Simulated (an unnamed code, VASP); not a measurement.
Two plane-wave programs on Zn2Cd3O5

```
Zn Cd O
1.0
     0.00000   -3.45367    0.00000
     3.45367    0.00000    0.00000
    -1.72684    1.72684   12.48676
Zn Cd O
2 3 5
Direct
  0.59738 0.59738 0.19477
  0.40262 0.40262 0.80523
  0.00000 0.00000 0.00000
  0.19472 0.19472 0.38945
  0.80528 0.80528 0.61055
  0.63923 0.13923 0.27845
  0.25000 0.75000 0.50000
  0.86077 0.36077 0.72155
  0.44452 0.94452 0.88904
  0.05548 0.55548 0.11096
```

Alike in both runs: task single point; functional PBE; k mesh 6 × 6 × 6; occupations gaussian, width 0.2 eV; no spin polarisation.

|  | VASP | unnamed code |
| --- | --- | --- |
| version | VASP 6.6.1 | unnamed code |
| potentials or method | VASP PAW PBE potentials, release 64 (Zn, Cd, O) | scalar-relativistic, plane waves, PAW |
| plane-wave cutoff (eV) | 520 | 420 |
| valence electrons in the cell | 90 | 114 |

|  | VASP | unnamed code | unnamed code less VASP |
| --- | --- | --- | --- |
| gap on the k mesh at the Fermi level (eV) | none | none | - |
| pressure (GPa) | 1.1 | 0.0 | -1.05 |
| traceless stress, the component that is largest in VASP (GPa) | 0.05 | 0.00 | -0.053 |
| rms of the force components (eV/Å) | 0.018 | 0.001 | -0.0171 |

Atom by atom the forces differ by 0.017 eV/Å (rms over components). A gap of «none» marks a metal or a gap that the smearing closes. VASP's potentials hold 90 valence electrons a cell and the unnamed code's 114, so a difference there can come from the potentials and not from the codes.

Time and hardware:

- unnamed code: 8.2 s of wall time on 4 threads of an Arm Neoverse V1, started by `dft run input.yaml --threads 4 --pin off --max-ram 8192MiB --backend cpu --events-out ev --progress --plain --runs-dir out`.

Each time is that of a single run on a host shared with other jobs, which can slow it. A time includes anything else that the run computed. The unnamed code was a development build. These times show the scale of the cost.
